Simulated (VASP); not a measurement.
KBiO2F2:

```
F O K Bi
1.0
     1.38267   -4.10434    0.05583
    -0.02415    2.31411   -3.75400
     5.71812    4.09036   -0.01884
F O K Bi
2 2 1 1
Direct
  0.33668 0.69278 0.07586
  0.62897 0.40394 0.93828
  0.08566 0.89293 0.30802
  0.91966 0.11103 0.68824
  0.50396 0.45833 0.51228
  0.04454 0.03697 0.98491
```

Base run:

- Program: VASP 6.6.1
- Functional: PBE
- Potentials or basis: VASP PAW PBE potentials, release 64 (F, O, K_sv, Bi_d)
- Cutoff: 600 eV
- k mesh: 5 × 5 × 3, shifted
- Occupations: fermi-dirac, width 0.1 eV
- Spin: no spin polarisation

Its results: band gap on the k mesh 0.48 eV (least direct gap 0.59 eV); pressure -4.1 GPa; largest force 3.098 eV/Å.

Task: The run is repeated on the same cell with these changes: dispersion from none to D4. What comes out?

Result: Band gap on the k mesh 0.48 eV (least direct gap 0.59 eV); pressure -5.2 GPa; largest force 3.097 eV/Å.

Dispersion adds attraction, which lowers the pressure at fixed volume and, as a term added to the energy, leaves the levels alone.

Caveats: spin-orbit coupling is left out, which moves the levels of the heavy elements; a shifted mesh leaves out Γ, where band edges can lie; forces of over 1 eV/Å act on the atoms, so gaps and moduli don't describe the material at rest; the stress differs along the axes, from -8 to -1 GPa (at least some runs); the stress differs along the axes, from -9 to -3 GPa (at least some runs).

A k mesh can miss the band edges.

Wall times with 6 atoms in the input: PBE single point, 4.9 min; PBE+D4 single point, 5.1 min. They ran on one MPI rank of Intel Xeon 8481C. Launch command: `mpirun -np 1 vasp_std > vasp.out`. Each time covers all that its run computed. The hosts were shared, so the times are rough.
